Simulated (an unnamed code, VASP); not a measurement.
# CdSe: VASP beside the unnamed code

File POSCAR:

```
CdSe
1.0
    0.0000000000      3.0371031557      3.0371031557
    3.0371031557      0.0000000000      3.0371031557
    3.0371031557      3.0371031557      0.0000000000
Cd Se
1 1
Direct
    0.0000000000      0.0000000000      0.0000000000
    0.2500000000      0.2500000000      0.2500000000
```

The input INCAR.step1:

```
PREC     = Accurate       # precision mode
ENCUT    = 520            # plane-wave cutoff, eV
ISMEAR   = -1             # smearing method
SIGMA    = 0.02           # smearing width, eV
LREAL    = False          # projectors in reciprocal space
LASPH    = True           # aspherical terms in the spheres
NELM     = 150            # most SCF steps
MAGMOM   = 0 0 0 0 0 0    # initial moments
LSORBIT  = True           # spin-orbit coupling
GGA_COMPAT= False        
NBANDS   = 30             # bands
GGA      = PE             # functional
ALGO     = Normal         # electronic algorithm
EDIFF    = 1E-4           # SCF threshold, eV
LWAVE    = True           # write WAVECAR
LCHARG   = False          # write CHGCAR
```

File INCAR.step2:

```
PREC     = Accurate       # precision mode
ENCUT    = 520            # plane-wave cutoff, eV
EDIFF    = 1E-7           # SCF threshold, eV
ISMEAR   = -1             # smearing method
SIGMA    = 0.02           # smearing width, eV
LREAL    = False          # projectors in reciprocal space
LASPH    = True           # aspherical terms in the spheres
NELM     = 150            # most SCF steps
ALGO     = Normal         # electronic algorithm
ISIF     = 2              # what is computed and relaxed
LWAVE    = False          # write WAVECAR
LCHARG   = False          # write CHGCAR
MAGMOM   = 0 0 0 0 0 0    # initial moments
LORBIT   = 11             # projections on sites
LSORBIT  = True           # spin-orbit coupling
GGA_COMPAT= False        
LORBMOM  = True         
METAGGA  = R2SCAN         # meta-GGA
LMIXTAU  = True         
NBANDS   = 30             # bands
ISTART   = 1
```

File KPOINTS:

```
Automatic mesh
0
Gamma
  8 8 8
```

Input for the unnamed code:

```yaml
crystal:
  lattice:
    - [0.0, 3.0371031557, 3.0371031557]
    - [3.0371031557, 0.0, 3.0371031557]
    - [3.0371031557, 3.0371031557, 0.0]
  atoms:
    - { symbol: Cd, position: [0.0, 0.0, 0.0] }
    - { symbol: Se, position: [0.25, 0.25, 0.25] }
kpoints:
  mp_grid: { grid: [8, 8, 8] }
  band_path:
    path:
      - [0.0, 0.0, 0.0]
      - [-0.5, -0.5, 0.0]
      - [-0.375, -0.375, 0.25]
      - [-0.375, 0.0, 0.375]
      - [0.0, 0.0, 0.5]
      - [-0.5, -0.25, 0.25]
    npoints: 1
hamiltonian:
  xc: r2scan
scf:
  occupations: { method: fermi_dirac, width: 0.02 }
  n_extra_bands: 8
magnetization:
  noncollinear: true
  spin_orbit: true
output:
  forces: true
  stress: true
  eigenvalues: true
```

Change from the starting cell: hydrostatic strain -1.0%.

Alike in both runs: task single point; functional r2SCAN; k mesh 8 × 8 × 8; occupations fermi-dirac, width 0.02 eV; non-collinear spin, spin-orbit coupling.

|  | VASP | unnamed code |
| --- | --- | --- |
| version | VASP 6.6.1 | unnamed code |
| potentials or method | VASP PAW PBE potentials, release 64 (Cd, Se) | plane waves, PAW |
| plane-wave cutoff (eV) | 520 | 500 |
| valence electrons in the cell | 18 | 36 |

The unnamed code gave:

```
pressure (GPa) : 1.6
```

Q: Estimate VASP's values.

A: Pressure (GPa): 1.9.

VASP's potentials were made for PBE, not for r2SCAN. VASP's potentials hold 18 valence electrons a cell and the unnamed code's 36, so a difference there can come from the potentials and not from the codes.

Run times:

|  | VASP | unnamed code |
| --- | --- | --- |
| wall time | not given | 7.4 s |
| run on | 1 core | 2 threads |
| processor | Intel Xeon Platinum 8259CL (Skylake/Cascade Lake) | AMD EPYC 7R13 (Zen 3) |
| GPUs | none | 1 NVIDIA H100 GPU |
| launch command | `mpirun -np 1 vasp_ncl > vasp.out` | not recorded |

Each run was timed once on a host shared with other jobs, which can slow it. A time includes anything else that the run computed. The unnamed code was a development build. These times show the scale of the cost.
